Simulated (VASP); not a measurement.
Write the native input for VASP 6.6.1 that does the following.

```
Task                   : single point
Functional             : r2SCAN
Potentials or basis    : VASP PAW PBE potentials, release 64 (N)
Cutoff                 : 520 eV
k mesh                 : 6 × 6 × 4
Occupations            : gaussian, width 0.05 eV
Spin                   : collinear spin, ferromagnetic start
Starting moments       : [3.2, 3.2] μB
Dipole correction      : no
Further INCAR settings : ALGO = Normal; EDIFF = 1e-06; NBANDS = 16
```

The system is N.

```
CELL_PARAMETERS angstrom
3.62900 0.00000 0.00000
-1.81450 3.14281 0.00000
0.00000 0.00000 5.89000
ATOMIC_POSITIONS crystal
N 0.30151 0.60303 0.21604
N 0.66667 0.33333 0.75000
```

This cell differs from its parent crystal: atom 1 (N) moved by (-0.200, -0.200) A along y and z.

One way to write it, as run:

POSCAR

```
N
1.0
    3.6290016496      0.0000000000      0.0000000000
   -1.8145008248      3.1428076190      0.0000000000
    0.0000000000      0.0000000000      5.8900000000
N
2
Direct
    0.3015146501      0.6030293003      0.2160441426
    0.6666666667      0.3333333333      0.7500000000
```

INCAR.step1

```
ALGO = Normal ; EDIFF = 1E-4
ENCUT = 520 ; GGA = PE
ISMEAR = 0 ; ISPIN = 2
LASPH = T ; LCHARG = F
LREAL = F ; LWAVE = T
MAGMOM = 3.2 3.2 ; NBANDS = 16
NELM = 150 ; PREC = Accurate
SIGMA = 0.05
```

INCAR.step2

```
ALGO = Normal ; EDIFF = 1E-6
ENCUT = 520 ; ISIF = 2
ISMEAR = 0 ; ISPIN = 2
ISTART = 1 ; LASPH = T
LCHARG = F ; LMIXTAU = T
LORBIT = 11 ; LREAL = F
LWAVE = F ; MAGMOM = 3.2 3.2
METAGGA = R2SCAN ; NBANDS = 16
NELM = 150 ; PREC = Accurate
SIGMA = 0.05
```

KPOINTS

```
k-points
0
Gamma
  6 6 4
```

Potentials or basis: VASP PAW PBE potentials, release 64 (N).

Command:

```sh
$ cat potpaw_PBE.64/N/POTCAR > POTCAR
$ cp INCAR.step1 INCAR
$ mpirun -np 1 vasp_std > vasp.out
$ cp INCAR.step2 INCAR
$ mpirun -np 1 vasp_std > vasp.out
```

It gave:

- Pressure: 0.2 GPa
- Largest force: 0.050 eV/Å
- Band gap on the k mesh: 3.91 eV
- Net moment: 6.00 μB per cell
- Site moments: N +1.99 μB
- Valence electrons inside the program's atomic spheres: N 3.30

Caveat: the cell differs from its parent crystal (atom 1 (N) moved by (-0.200, -0.200) A along y and z); the nearest neighbours stand farther apart than a usual bond; the PAW data sets were made with another functional, which shifts forces and pressure a little.

Run time: 6.5 min on 1 thread of AMD EPYC 7R13 (shared host), peak memory 0.26 GiB.
